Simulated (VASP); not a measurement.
Write the native input for VASP 6.6.1 that does the following.

* Task: single point
* Functional: PBE
* Potentials or basis: VASP PAW PBE potentials, release 64 (Cd, O)
* Cutoff: 600 eV
* k mesh: 8 × 8 × 8
* Occupations: fermi-dirac, width 0.05 eV
* Spin: no spin polarisation
* Dipole correction: no
* Further INCAR settings: ALGO = Normal; EDIFF = 1e-06; NBANDS = 16

The structure of CdO lies in POSCAR:

```
CdO
1.0
    0.0000000000      2.3495000000      2.3495000000
    2.3495000000      0.0000000000      2.3495000000
    2.3495000000      2.3495000000      0.0000000000
Cd O
1 1
Direct
    0.0000000000      0.0000000000      0.0000000000
    0.5000000000      0.5000000000      0.5000000000
```

The input as run:

INCAR

```
SYSTEM = CdO
PREC     = Accurate       ! precision mode
ENCUT    = 600            ! plane-wave cutoff, eV
EDIFF    = 1E-6           ! SCF threshold, eV
ISMEAR   = -1             ! smearing method
SIGMA    = 0.05           ! smearing width, eV
LREAL    = .FALSE.        ! projectors in reciprocal space
LASPH    = .TRUE.         ! aspherical terms in the spheres
NELM     = 120            ! most SCF steps
ALGO     = Normal         ! electronic algorithm
ISIF     = 2              ! what is computed and relaxed
LWAVE    = .FALSE.        ! write WAVECAR
LCHARG   = .FALSE.        ! write CHGCAR
GGA      = PE             ! functional
NBANDS   = 16             ! bands
GGA_COMPAT= .FALSE.
```

KPOINTS

```
regular mesh
0
G
  8 8 8
  0 0 0
```

Potentials or basis: VASP PAW PBE potentials, release 64 (Cd, O).

The run is started by

```console
$ cat potpaw_PBE.64/Cd/POTCAR potpaw_PBE.64/O/POTCAR > POTCAR
$ mpirun -np 1 vasp_std > vasp.out
```

It gave:

```yaml
Pressure: 7.4 GPa
Band_gap_on_the_k_mesh: zero (bands 9 and 10 overlap by 0.43 eV)
```

Caveat: the cell stands under pressure; semilocal functionals underestimate gaps, so a narrow gap can read as zero.

It took 7.9 s on 1 thread of Intel(R) Xeon(R) 6975P-C (Granite Rapids) (shared host), peak memory 0.16 GiB.
